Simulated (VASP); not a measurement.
# Cs (P6_3/mmc) in VASP: a series of runs

Runs on Cs. Level: PBE. Tasks: single point.

Program: VASP 6.6.1. These are calculated values, not measurements. Logs are shortened: lines on timing, memory, paths and dates and some standing lists are left out, and cuts for length are marked.

### 1 The cell of the first run

The structure is hexagonal, space group P6_3/mmc (No. 194). The conventional cell has a = 5.540 Å, b = 5.540 Å, c = 8.967 Å, α = 90.00°, β = 90.00°, γ = 120.00°.

This isn't the form of Cs at room conditions, which is bcc.

### 2 Single point, PBE (119.19 Å³/atom)

The input, INCAR:

```
SYSTEM = Cs
ALGO = Normal ; EDIFF = 1E-7
ENCUT = 520 ; GGA = PE
ISIF = 2 ; ISMEAR = -1
LASPH = .TRUE. ; LCHARG = .FALSE.
LREAL = .FALSE. ; LWAVE = .FALSE.
NBANDS = 16 ; NELM = 60
PREC = Accurate ; SIGMA = 0.05
```

The input, KPOINTS:

```
k-points
0
G
  12 12 6
  0 0 0
```

The input, POSCAR:

```
Cs
1.0
    5.5403548584      0.0000000000      0.0000000000
   -2.7701774292      4.7980880534      0.0000000000
    0.0000000000      0.0000000000      8.9670054016
Cs
2
Direct
    0.3333333333      0.6666666667      0.2500000000
    0.6666666667      0.3333333333      0.7500000000
```

Potentials or basis: VASP PAW PBE potentials, release 64 (Cs_sv).

Started as:

```sh
> cat potpaw_PBE.64/Cs_sv/POTCAR > POTCAR
> mpirun -np 1 vasp_std > vasp.out
```

OUTCAR:

```text
SYSTEM = Cs
   EDIFF = 1E-7
   ENCUT = 520
   GGA = PE
   ISIF = 2
   ISMEAR = -1
   LASPH = .TRUE.
   LREAL = .FALSE.
   NELM = 60
   PREC = Accurate

 ion  position               nearest neighbor table
   1  0.333  0.667  0.250-
   2  0.667  0.333  0.750-

  LATTYP: Found a hexagonal cell.
 ALAT       =     5.5403548584
 C/A-ratio  =     1.6184893623

  Lattice vectors:

 A1 = (   5.5403548584,   0.0000000000,   0.0000000000)
 A2 = (  -2.7701774292,   4.7980880534,   0.0000000000)
 A3 = (   0.0000000000,   0.0000000000,   8.9670054016)

Analysis of symmetry for initial positions (statically):
=====================================================================
 Subroutine PRICEL returns:
 Original cell was already a primitive cell.

 Routine SETGRP: Setting up the symmetry group for a
 hexagonal supercell.

 Subroutine GETGRP returns: Found 24 space group operations
 (whereof 12 operations were pure point group operations)
 out of a pool of 24 trial point group operations.

The static configuration has the point symmetry D_3d.
 The point group associated with its full space group is D_6h.

Analysis of symmetry for dynamics (positions and initial velocities):
=====================================================================
 Subroutine PRICEL returns:
 Original cell was already a primitive cell.

 Routine SETGRP: Setting up the symmetry group for a
 hexagonal supercell.

 Subroutine GETGRP returns: Found 24 space group operations
 (whereof 12 operations were pure point group operations)
 out of a pool of 24 trial point group operations.

The dynamic configuration has the point symmetry D_3d.
 The point group associated with its full space group is D_6h.

 Subroutine INISYM returns: Found 24 space group operations
 (whereof 12 operations are pure point group operations),
 and found     1 'primitive' translations

----------------------------------------------------------------------------------------

                                     Primitive cell

  volume of cell :     238.3709

  direct lattice vectors                    reciprocal lattice vectors
     5.540354858  0.000000000  0.000000000     0.180493854  0.104208175  0.000000000
    -2.770177429  4.798088053  0.000000000     0.000000000  0.208416350  0.000000000
     0.000000000  0.000000000  8.967005402     0.000000000  0.000000000  0.111519951

  length of vectors
     5.540354858  5.540354858  8.967005402     0.208416350  0.208416350  0.111519951

  position of ions in fractional coordinates (direct lattice)
     0.333333333  0.666666667  0.250000000
     0.666666667  0.333333333  0.750000000

  ion indices of the primitive-cell ions
   primitive index   ion index
                 1           1
                 2           2

----------------------------------------------------------------------------------------

 KPOINTS: k-points

Automatic generation of k-mesh.
 Grid dimensions read from file:
 generate k-points for:   12   12    6

 Generating k-lattice:

  Cartesian coordinates                     Fractional coordinates (reciprocal lattice)
     0.015041154  0.008684015  0.000000000     0.083333333  0.000000000  0.000000000
     0.000000000  0.017368029  0.000000000     0.000000000  0.083333333  0.000000000
     0.000000000  0.000000000  0.018586658     0.000000000  0.000000000  0.166666667

  Length of vectors
     0.017368029  0.017368029  0.018586658

  Shift w.r.t. Gamma in fractional coordinates (k-lattice)
     0.000000000  0.000000000  0.000000000

 Subroutine IBZKPT returns following result:
 ===========================================

 Found     76 irreducible k-points:

 Following reciprocal coordinates:
            Coordinates               Weight
  0.000000  0.000000  0.000000      1.000000
  0.083333  0.000000  0.000000      6.000000
  0.166667 -0.000000  0.000000      6.000000
  0.250000 -0.000000  0.000000      6.000000
  0.333333 -0.000000  0.000000      6.000000
  0.416667 -0.000000  0.000000      6.000000
[... 16 lines left out ...]
  0.250000 -0.000000  0.166667     12.000000
  0.333333 -0.000000  0.166667     12.000000
 [... further k-points ...]
   k-points           NKPTS =     76   k-points in BZ     NKDIM =     76   number of bands    NBANDS=     16
   number of dos      NEDOS =    301   number of ions     NIONS =      2
   total plane-waves  NPLWV = 123480
   dimension x,y,z NGX =    42 NGY =   42 NGZ =   70
   dimension x,y,z NGXF=    84 NGYF=   84 NGZF=  140
   ions per type =               2
   NGX,Y,Z   is equivalent  to a cutoff of  12.60, 12.60, 12.98 a.u.
   NGXF,Y,Z  is equivalent  to a cutoff of  25.21, 25.21, 25.96 a.u.
 SYSTEM =  Cs
   PREC   = accura    normal or accurate (medium, high low for compatibility)
   ISTART =      0    job   : 0-new  1-cont  2-samecut
   ICHARG =      2    charge: 1-file 2-atom 10-const
   ISPIN  =      1    spin polarized calculation?
   LNONCOLLINEAR =      F non collinear calculations
   LSORBIT =      F    spin-orbit coupling
   LASPH  =      T    aspherical Exc in radial PAW
   ENCUT  =  520.0 eV  38.22 Ry    6.18 a.u.  10.30 10.30 16.67*2*pi/ulx,y,z
   NELM   =     60;   NELMIN=  2; NELMDL= -5     # of ELM steps
   EDIFF  = 0.1E-06   stopping-criterion for ELM
   LREAL  =      F    real-space projection
   EDIFFG = 0.1E-05   stopping-criterion for IOM
   NSW    =      0    number of steps for IOM
   IBRION =     -1    ionic relax: 0-MD 1-quasi-New 2-CG
   NFREE  =      0    steps in history (QN), initial steepest desc. (CG)
   ISIF   =      2    stress and relaxation
   ISYM   =      2    0-nonsym 1-usesym 2-fastsym
   POTIM  = 0.5000    time-step for ionic-motion
   TEBEG  =    0.0;   TEEND  =   0.0 temperature during run
   PSTRESS=    0.0 pullay stress
   NELECT =      18.0000    total number of electrons
   NUPDOWN=      -1.0000    fix difference up-down
   EMIN   =  10.00;   EMAX   =-10.00  energy-range for DOS
   EFERMI =   0.00;   METHOD = LEGACY
   ISMEAR =    -1;   SIGMA  =   0.05  broadening in eV -4-tet -1-fermi 0-gaus
   EFERMI_NEDOS =   21; number of points for ismear=-14 and -15
   IALGO  =     38    algorithm
   IMIX   =      4    mixing-type and parameters
     AMIX     =   0.40;   BMIX     =  1.00
     AMIX_MAG =   1.60;   BMIX_MAG =  1.00
  volume/ion in A,a.u.               =     119.19       804.30
  Fermi-wavevector in a.u.,A,eV,Ry     =   0.691960  1.307616  6.514595  0.478809
  Thomas-Fermi vector in A             =   1.773759
   LORBIT       =      0    0 simple, 1 ext, 2 COOP (PROOUT), +10 PAW based schemes
   GGA     = PE    functional components
   LHFCALC =     F    Hartree Fock is set to
   AEXX    =    0.0000 exact exchange contribution
   IVDW    =     0    specifies the selected vdW correction
   LEPSILON=     F    determine dielectric tensor
   LRPA    =     F    only Hartree local field effects (RPA)
 non-spin polarized calculation
  energy-cutoff  :      520.00
  volume of cell :      238.37
 maximum number of plane-waves:      6447
 NGX is ok and might be reduce to    42

 number of electron      18.0000004 magnetization

 Free energy of the ion-electron system (eV)
  ---------------------------------------------------
  ext. energy  EPLUGINS =         0.00000000
  ---------------------------------------------------
  free energy    TOTEN  =        -1.71323016 eV

  energy without entropy =       -1.69206600  energy(sigma->0) =       -1.70264808

 E-fermi :   0.3603     XC(G=0):  -5.3168

 val. band max:        0.3594369032   @ k =   0.0000   0.0000   0.0000
 cond. band min:       0.3627653066   @ k =   0.3333   0.1667   0.3333
 fundamental gap:      0.0033284034
 Fermi energy:         0.3603194911

 k-point     1 :       0.0000    0.0000    0.0000
  band No.  band energies     occupation
      1     -23.5056      2.00000
      2     -23.5003      2.00000
      3     -10.3763      2.00000
      4     -10.2733      2.00000
      5     -10.2733      2.00000
      6     -10.2559      2.00000
[... 8 lines left out ...]
     15       3.0378      0.00000
     16       3.0378      0.00000

 k-point     2 :       0.0833    0.0000    0.0000
  band No.  band energies     occupation
      1     -23.5053      2.00000
      2     -23.5002      2.00000
      3     -10.3737      2.00000
      4     -10.2792      2.00000
      5     -10.2752      2.00000
      6     -10.2621      2.00000
[... 8 lines left out ...]
     15       2.9478      0.00000
     16       3.0996      0.00000

 k-point     3 :       0.1667   -0.0000    0.0000
  band No.  band energies     occupation
      1     -23.5045      2.00000
      2     -23.4998      2.00000
      3     -10.3661      2.00000
      4     -10.2954      2.00000
      5     -10.2803      2.00000
      6     -10.2788      2.00000
[... 8 lines left out ...]
     15       2.9450      0.00000
     16       3.1059      0.00000

 k-point     4 :       0.2500   -0.0000    0.0000
  band No.  band energies     occupation
      1     -23.5033      2.00000
      2     -23.4994      2.00000
      3     -10.3546      2.00000
      4     -10.3177      2.00000
      5     -10.3009      2.00000
      6     -10.2871      2.00000
[... 8 lines left out ...]
     15       2.9176      0.00000
     16       3.2113      0.00000
[... 324 lines left out ...]
 k-point    22 :       0.1667   -0.0000    0.1667
  band No.  band energies     occupation
      1     -23.5042      2.00000
      2     -23.5002      2.00000
      3     -10.3601      2.00000
      4     -10.2934      2.00000
      5     -10.2839      2.00000
      6     -10.2789      2.00000
[... 8 lines left out ...]
     15       2.8848      0.00000
     16       3.0902      0.00000

 k-point    23 :       0.2500   -0.0000    0.1667
  band No.  band energies     occupation
      1     -23.5031      2.00000
      2     -23.4997      2.00000
      3     -10.3526      2.00000
      4     -10.3136      2.00000
      5     -10.3052      2.00000
      6     -10.2855      2.00000
[... 8 lines left out ...]
     15       2.9150      0.00000
     16       3.2128      0.00000

 k-point    24 :       0.3333   -0.0000    0.1667
  band No.  band energies     occupation
      1     -23.5019      2.00000
      2     -23.4992      2.00000
      3     -10.3520      2.00000
      4     -10.3301      2.00000
      5     -10.3211      2.00000
      6     -10.2920      2.00000
[... 8 lines left out ...]
     15       2.8080      0.00000
     16       3.5131      0.00000

 [... further k-points ...]

------------------------ aborting loop because EDIFF is reached ----------------------------------------

  FORCE on cell =-STRESS in cart. coord.  units (eV):
  Direction    XX          YY          ZZ          XY          YZ          ZX
  --------------------------------------------------------------------------------------
  -------------------------------------------------------------------------------------
  Total       -0.0526082     -0.0526082     -0.0455593      0.0000000      0.0000000      0.0000000
  in kB       -0.3535986     -0.3535986     -0.3062205      0.0000000      0.0000000      0.0000000
  external PRESSURE =      -0.3378059 kB  Pullay stress =       0.0000000 kB

 VOLUME and BASIS-vectors are now :
 -----------------------------------------------------------------------------
  energy-cutoff  :      520.00
  volume of cell :      238.37
      direct lattice vectors                 reciprocal lattice vectors
     5.540354858  0.000000000  0.000000000     0.180493854  0.104208175  0.000000000
    -2.770177429  4.798088053  0.000000000     0.000000000  0.208416350  0.000000000
     0.000000000  0.000000000  8.967005402     0.000000000  0.000000000  0.111519951

 POSITION                                       TOTAL-FORCE (eV/Angst)
 -----------------------------------------------------------------------------------
     -0.00000      3.19873      2.24175        -0.000000      0.000000      0.000000
      2.77018      1.59936      6.72525         0.000000     -0.000000      0.000000
 -----------------------------------------------------------------------------------
    total drift:                               -0.000000      0.000000     -0.000000

  FREE ENERGIE OF THE ION-ELECTRON SYSTEM (eV)
  ---------------------------------------------------
  free  energy   TOTEN  =        -1.7132301594 eV

  energy  without entropy=       -1.6920660041  energy(sigma->0) =       -1.70264808
```

Run time: 8 min. Hardware: 1 thread of Intel Xeon 8259CL, shared host; peak memory 0.47 GiB.

Results:

| Property | Result |
| --- | --- |
| Free energy | -1.7132 eV |
| Pressure | 0.0 GPa |
| Band gap on the k mesh | zero (bands 9 and 10 overlap by 1.83 eV) |

Caveat: spin-orbit coupling is left out, which moves the levels of the heavy elements.

### 3 Single point, PBE (121.52 Å³/atom)

This run uses another cell than the first one, of 121.52 Å³/atom.

The input, INCAR:

```
SYSTEM = Cs
PREC     = Accurate       ! precision mode
ENCUT    = 520            ! plane-wave cutoff, eV
EDIFF    = 1E-7           ! SCF threshold, eV
ISMEAR   = -1             ! smearing method
SIGMA    = 0.05           ! smearing width, eV
LREAL    = .False.        ! projectors in reciprocal space
LASPH    = .True.         ! aspherical terms in the spheres
NELM     = 80             ! most SCF steps
ALGO     = Normal         ! electronic algorithm
ISIF     = 2              ! what is computed and relaxed
LWAVE    = .False.        ! write WAVECAR
LCHARG   = .True.         ! write CHGCAR
GGA      = PE             ! functional
LELF     = .True.         ! ELF
LVHAR    = .True.       
NBANDS   = 16             ! bands
```

The input, KPOINTS:

```
regular mesh
0
Gamma
  12 12 6
  0 0 0
```

The input, POSCAR:

```
Cs
1.0
    5.5763321968      0.0000000000      0.0000000000
   -2.7881660984      4.8292453424      0.0000000000
    0.0000000000      0.0000000000      9.0252343410
Cs
2
Direct
    0.3333333333      0.6666666667      0.2500000000
    0.6666666667      0.3333333333      0.7500000000
```

Potentials or basis: VASP PAW PBE potentials, release 64 (Cs_sv).

Started as:

```sh
> cat potpaw_PBE.64/Cs_sv/POTCAR > POTCAR
> mpirun -np 1 vasp_std > vasp.out
```

Run time: 9.5 min. Hardware: 1 thread of Intel Xeon 8259CL, shared host; peak memory 0.48 GiB.

Results (log left out):

```yaml
Free_energy: -1.7119 eV
Pressure: -0.1 GPa
Band_gap_on_the_k_mesh: zero (bands 9 and 10 overlap by 1.82 eV)
```

Levels at points of the mesh, in eV from the Fermi level:
```tsv
k point	band 6	band 7	band 8	band 9	band 10	band 11	band 12	band 13
(0.00, 0.00, 0.00)	-10.63	-10.63	-10.63	-1.62	0.00	0.74	2.35	2.35
(0.50, 0.00, 0.00)	-10.67	-10.66	-10.64	-0.02	0.32	0.82	0.98	1.62
(0.00, 0.00, 0.50)	-10.64	-10.64	-10.64	-1.03	-1.03	1.65	1.65	2.36
(0.50, 0.00, 0.50)	-10.66	-10.66	-10.66	0.19	0.19	0.87	0.87	1.68
```

Caveat: spin-orbit coupling is left out, which moves the levels of the heavy elements.
